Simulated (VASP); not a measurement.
# Pt (Fm-3m) in VASP: single point with r2SCAN

Aim: the single point of Pt with r2SCAN.

All numbers are computed with VASP 6.6.1; they aren't measurements. Logs are shortened: lines on timing, memory, paths and dates and some standing lists are left out, and cuts for length are marked.

## (1) The cell of the first run

The structure is cubic, space group Fm-3m (No. 225). The conventional cell has a = 3.918 Å, b = 3.918 Å, c = 3.918 Å, α = 90.00°, β = 90.00°, γ = 90.00°. Pt (site symmetry m-3m) has 12 Pt at 2.77 Å within 3.7 Å.

## (2) Single point, r2SCAN

Contents of POSCAR:

```
Pt
1.0
    0.0000000000      1.9589913070      1.9589913070
    1.9589913070      0.0000000000      1.9589913070
    1.9589913070      1.9589913070      0.0000000000
Pt
1
Direct
    0.0000000000      0.0000000000      0.0000000000
```

Contents of INCAR.step1:

```
ALGO = Normal
EDIFF = 1E-5
ENCUT = 550
GGA = PE
GGA_COMPAT = False
ISMEAR = 0
LASPH = True
LCHARG = False
LREAL = False
LWAVE = True
NBANDS = 11
NELM = 120
PREC = Accurate
SIGMA = 0.1
```

Contents of INCAR.step2:

```
ALGO = Normal
EDIFF = 1E-6
ENCUT = 550
GGA_COMPAT = False
ISIF = 2
ISMEAR = 0
ISTART = 1
LASPH = True
LCHARG = False
LMIXTAU = True
LREAL = False
LWAVE = False
METAGGA = R2SCAN
NBANDS = 11
NELM = 120
PREC = Accurate
SIGMA = 0.1
```

Contents of KPOINTS:

```
k-points
0
Gamma
  18 18 18
```

Potentials or basis: VASP PAW PBE potentials, release 64 (Pt).

On the command line:

```console
$ cat potpaw_PBE.64/Pt/POTCAR > POTCAR
$ cp INCAR.step1 INCAR
$ mpirun -np 1 vasp_std > vasp.out
$ cp INCAR.step2 INCAR
$ mpirun -np 1 vasp_std > vasp.out
```

OUTCAR:

```text
EDIFF = 1E-6
   ENCUT = 550
   ISIF = 2
   ISMEAR = 0
   ISTART = 1
   LASPH = True
   LREAL = False
   METAGGA = R2SCAN
   NELM = 120
   PREC = Accurate

 ion  position               nearest neighbor table
   1  0.000  0.000  0.000-

  LATTYP: Found a face centered cubic cell.
 ALAT       =     3.9179826140

  Lattice vectors:

 A1 = (   0.0000000000,   1.9589913070,   1.9589913070)
 A2 = (   1.9589913070,   0.0000000000,   1.9589913070)
 A3 = (   1.9589913070,   1.9589913070,   0.0000000000)

Analysis of symmetry for initial positions (statically):
=====================================================================
 Subroutine PRICEL returns:
 Original cell was already a primitive cell.

 Routine SETGRP: Setting up the symmetry group for a
 face centered cubic supercell.

 Subroutine GETGRP returns: Found 48 space group operations
 (whereof 48 operations were pure point group operations)
 out of a pool of 48 trial point group operations.

The static configuration has the point symmetry O_h .

Analysis of symmetry for dynamics (positions and initial velocities):
=====================================================================
 Subroutine PRICEL returns:
 Original cell was already a primitive cell.

 Routine SETGRP: Setting up the symmetry group for a
 face centered cubic supercell.

 Subroutine GETGRP returns: Found 48 space group operations
 (whereof 48 operations were pure point group operations)
 out of a pool of 48 trial point group operations.

The dynamic configuration has the point symmetry O_h .

 Subroutine INISYM returns: Found 48 space group operations
 (whereof 48 operations are pure point group operations),
 and found     1 'primitive' translations

----------------------------------------------------------------------------------------

                                     Primitive cell

  volume of cell :      15.0358

  direct lattice vectors                    reciprocal lattice vectors
     0.000000000  1.958991307  1.958991307    -0.255233394  0.255233394  0.255233394
     1.958991307  0.000000000  1.958991307     0.255233394 -0.255233394  0.255233394
     1.958991307  1.958991307  0.000000000     0.255233394  0.255233394 -0.255233394

  length of vectors
     2.770432075  2.770432075  2.770432075     0.442077206  0.442077206  0.442077206

  position of ions in fractional coordinates (direct lattice)
     0.000000000  0.000000000  0.000000000

  ion indices of the primitive-cell ions
   primitive index   ion index
                 1           1

----------------------------------------------------------------------------------------

 KPOINTS: k-points

Automatic generation of k-mesh.
 Grid dimensions read from file:
 generate k-points for:   18   18   18

 Generating k-lattice:

  Cartesian coordinates                     Fractional coordinates (reciprocal lattice)
    -0.014179633  0.014179633  0.014179633     0.055555556  0.000000000  0.000000000
     0.014179633 -0.014179633  0.014179633     0.000000000  0.055555556  0.000000000
     0.014179633  0.014179633 -0.014179633     0.000000000  0.000000000  0.055555556

  Length of vectors
     0.024559845  0.024559845  0.024559845

  Shift w.r.t. Gamma in fractional coordinates (k-lattice)
     0.000000000  0.000000000  0.000000000

 Subroutine IBZKPT returns following result:
 ===========================================

 Found    195 irreducible k-points:

 Following reciprocal coordinates:
            Coordinates               Weight
  0.000000  0.000000  0.000000      1.000000
  0.055556  0.000000  0.000000      8.000000
  0.111111  0.000000  0.000000      8.000000
  0.166667  0.000000  0.000000      8.000000
  0.222222  0.000000  0.000000      8.000000
  0.277778  0.000000  0.000000      8.000000
[... 16 lines left out ...]
 -0.277778  0.055556  0.000000     24.000000
 -0.222222  0.055556  0.000000     24.000000
 [... further k-points ...]
   k-points           NKPTS =    195   k-points in BZ     NKDIM =    195   number of bands    NBANDS=     11
   number of dos      NEDOS =    301   number of ions     NIONS =      1
   total plane-waves  NPLWV =  13824
   dimension x,y,z NGX =    24 NGY =   24 NGZ =   24
   dimension x,y,z NGXF=    48 NGYF=   48 NGZF=   48
   ions per type =               1
   NGX,Y,Z   is equivalent  to a cutoff of  14.40, 14.40, 14.40 a.u.
   NGXF,Y,Z  is equivalent  to a cutoff of  28.80, 28.80, 28.80 a.u.
 SYSTEM =  unknown system
   PREC   = accura    normal or accurate (medium, high low for compatibility)
   ISTART =      1    job   : 0-new  1-cont  2-samecut
   ICHARG =      0    charge: 1-file 2-atom 10-const
   ISPIN  =      1    spin polarized calculation?
   LNONCOLLINEAR =      F non collinear calculations
   LSORBIT =      F    spin-orbit coupling
   LASPH  =      T    aspherical Exc in radial PAW
   ENCUT  =  550.0 eV  40.42 Ry    6.36 a.u.   5.30  5.30  5.30*2*pi/ulx,y,z
   NELM   =    120;   NELMIN=  2; NELMDL=  0     # of ELM steps
   EDIFF  = 0.1E-05   stopping-criterion for ELM
   LREAL  =      F    real-space projection
   EDIFFG = 0.1E-04   stopping-criterion for IOM
   NSW    =      0    number of steps for IOM
   IBRION =     -1    ionic relax: 0-MD 1-quasi-New 2-CG
   NFREE  =      0    steps in history (QN), initial steepest desc. (CG)
   ISIF   =      2    stress and relaxation
   ISYM   =      2    0-nonsym 1-usesym 2-fastsym
   POTIM  = 0.5000    time-step for ionic-motion
   TEBEG  =    0.0;   TEEND  =   0.0 temperature during run
   PSTRESS=    0.0 pullay stress
   NELECT =      10.0000    total number of electrons
   NUPDOWN=      -1.0000    fix difference up-down
   EMIN   =  10.00;   EMAX   =-10.00  energy-range for DOS
   EFERMI =   0.00;   METHOD = LEGACY
   ISMEAR =     0;   SIGMA  =   0.10  broadening in eV -4-tet -1-fermi 0-gaus
   EFERMI_NEDOS =   21; number of points for ismear=-14 and -15
   IALGO  =     38    algorithm
   IMIX   =      4    mixing-type and parameters
     AMIX     =   0.40;   BMIX     =  1.00
     AMIX_MAG =   1.60;   BMIX_MAG =  1.00
  volume/ion in A,a.u.               =      15.04       101.47
  Fermi-wavevector in a.u.,A,eV,Ry     =   1.429000  2.700419 27.783667  2.042042
  Thomas-Fermi vector in A             =   2.549001
   LORBIT       =      0    0 simple, 1 ext, 2 COOP (PROOUT), +10 PAW based schemes
   METAGGA = R2SCAN    functional components
   LHFCALC =     F    Hartree Fock is set to
   AEXX    =    0.0000 exact exchange contribution
   IVDW    =     0    specifies the selected vdW correction
   LEPSILON=     F    determine dielectric tensor
   LRPA    =     F    only Hartree local field effects (RPA)
 non-spin polarized calculation
 Gauss-broadening in eV      SIGMA  =   0.10
  energy-cutoff  :      550.00
  volume of cell :       15.04
 maximum number of plane-waves:       459
 NGX is ok and might be reduce to    24

 number of electron      10.0000000 magnetization

 Free energy of the ion-electron system (eV)
  ---------------------------------------------------
  ext. energy  EPLUGINS =         0.00000000
  ---------------------------------------------------
  free energy    TOTEN  =       -51.49613411 eV

  energy without entropy =      -51.48605026  energy(sigma->0) =      -51.49109219

 E-fermi :  11.0758     XC(G=0): -14.6573

 val. band max:       11.0753628106   @ k =   0.4444   0.1111   0.0000
 cond. band min:      11.0759547521   @ k =  -0.2778   0.3889   0.1667
 fundamental gap:      0.0005919415
 Fermi energy:        11.0757825669

 k-point     1 :       0.0000    0.0000    0.0000
  band No.  band energies     occupation
      1       0.5408      2.00000
      2       7.1367      2.00000
      3       7.1367      2.00000
      4       7.1367      2.00000
      5       9.3138      2.00000
      6       9.3138      2.00000
      7      26.5459      0.00000
      8      31.7361      0.00000
      9      31.7361      0.00000
     10      31.7361      0.00000
     11      37.6234      0.00000

 k-point     2 :       0.0556    0.0000    0.0000
  band No.  band energies     occupation
      1       0.6710      2.00000
      2       7.0784      2.00000
      3       7.1888      2.00000
      4       7.1888      2.00000
      5       9.2849      2.00000
      6       9.2849      2.00000
      7      26.7473      0.00000
      8      31.0657      0.00000
      9      31.9336      0.00000
     10      31.9336      0.00000
     11      38.3572      0.00000

 k-point     3 :       0.1111    0.0000    0.0000
  band No.  band energies     occupation
      1       1.0494      2.00000
      2       6.9292      2.00000
      3       7.3247      2.00000
      4       7.3247      2.00000
      5       9.2241      2.00000
      6       9.2241      2.00000
      7      27.2942      0.00000
      8      29.6295      0.00000
      9      32.5076      0.00000
     10      32.5076      0.00000
     11      39.0237      0.00000

 k-point     4 :       0.1667    0.0000    0.0000
  band No.  band energies     occupation
      1       1.6331      2.00000
      2       6.7651      2.00000
      3       7.4747      2.00000
      4       7.4747      2.00000
      5       9.2130      2.00000
      6       9.2130      2.00000
      7      27.8694      0.00000
      8      28.0778      0.00000
      9      33.3977      0.00000
     10      33.3977      0.00000
     11      37.3102      0.00000
[... 239 lines left out ...]
 k-point    22 :      -0.3333    0.0556    0.0000
  band No.  band energies     occupation
      1       3.4977      2.00000
      2       7.2125      2.00000
      3       7.3257      2.00000
      4       7.8802      2.00000
      5      10.0764      2.00000
      6      10.8579      1.99794
      7      21.3194      0.00000
      8      27.3126      0.00000
      9      31.7152      0.00000
     10      33.7811      0.00000
     11      37.1363      0.00000

 k-point    23 :      -0.2778    0.0556    0.0000
  band No.  band energies     occupation
      1       3.2199      2.00000
      2       7.0051      2.00000
      3       7.4155      2.00000
      4       7.4823      2.00000
      5       9.5556      2.00000
      6      10.3193      2.00000
      7      23.5152      0.00000
      8      28.0222      0.00000
      9      32.6678      0.00000
     10      35.4933      0.00000
     11      35.6559      0.00000

 k-point    24 :      -0.2222    0.0556    0.0000
  band No.  band energies     occupation
      1       2.6626      2.00000
      2       6.6423      2.00000
      3       7.5319      2.00000
      4       7.6000      2.00000
      5       9.1374      2.00000
      6       9.8476      2.00000
      7      25.5775      0.00000
      8      28.5194      0.00000
      9      33.1950      0.00000
     10      34.7630      0.00000
     11      35.9894      0.00000

 [... further k-points ...]

------------------------ aborting loop because EDIFF is reached ----------------------------------------

  FORCE on cell =-STRESS in cart. coord.  units (eV):
  Direction    XX          YY          ZZ          XY          YZ          ZX
  --------------------------------------------------------------------------------------
  -------------------------------------------------------------------------------------
  Total        0.5281239      0.5281239      0.5281239      0.0000000      0.0000000      0.0000000
  in kB       56.2754350     56.2754350     56.2754350      0.0000000      0.0000000      0.0000000
  external PRESSURE =      56.2754350 kB  Pullay stress =       0.0000000 kB

 VOLUME and BASIS-vectors are now :
 -----------------------------------------------------------------------------
  energy-cutoff  :      550.00
  volume of cell :       15.04
      direct lattice vectors                 reciprocal lattice vectors
     0.000000000  1.958991307  1.958991307    -0.255233394  0.255233394  0.255233394
     1.958991307  0.000000000  1.958991307     0.255233394 -0.255233394  0.255233394
     1.958991307  1.958991307  0.000000000     0.255233394  0.255233394 -0.255233394

 POSITION                                       TOTAL-FORCE (eV/Angst)
 -----------------------------------------------------------------------------------
      0.00000      0.00000      0.00000         0.000000      0.000000      0.000000
 -----------------------------------------------------------------------------------
    total drift:                               -0.000000      0.000000     -0.000000

  FREE ENERGIE OF THE ION-ELECTRON SYSTEM (eV)
  ---------------------------------------------------
  free  energy   TOTEN  =       -51.4961341150 eV

  energy  without entropy=      -51.4860502606  energy(sigma->0) =      -51.49109219
```

Run time: 1.7 min. Hardware: 1 thread of Intel Xeon 8481C, shared host; peak memory 0.17 GiB.

What came out:

```yaml
Free_energy: -51.4961 eV
Pressure: 5.6 GPa
Band_gap_on_the_k_mesh: zero (bands 5 and 6 overlap by 2.39 eV)
```

Levels at points of the mesh, in eV from the Fermi level:
```
           k point  band 3  band 4  band 5  band 6  band 7  band 8
(0.00, 0.00, 0.00)   -3.94   -3.94   -1.76   -1.76   15.47   20.66
(0.50, 0.00, 0.00)   -4.04   -0.32    0.02    0.02    6.18   15.12
(0.50, 0.50, 0.00)   -0.06    0.52    0.52    1.94    9.38   12.03
```

Caveat: the cell stands under pressure; the PAW data sets were made with another functional, which shifts forces and pressure a little; spin-orbit coupling is left out, which moves the levels of the heavy elements.
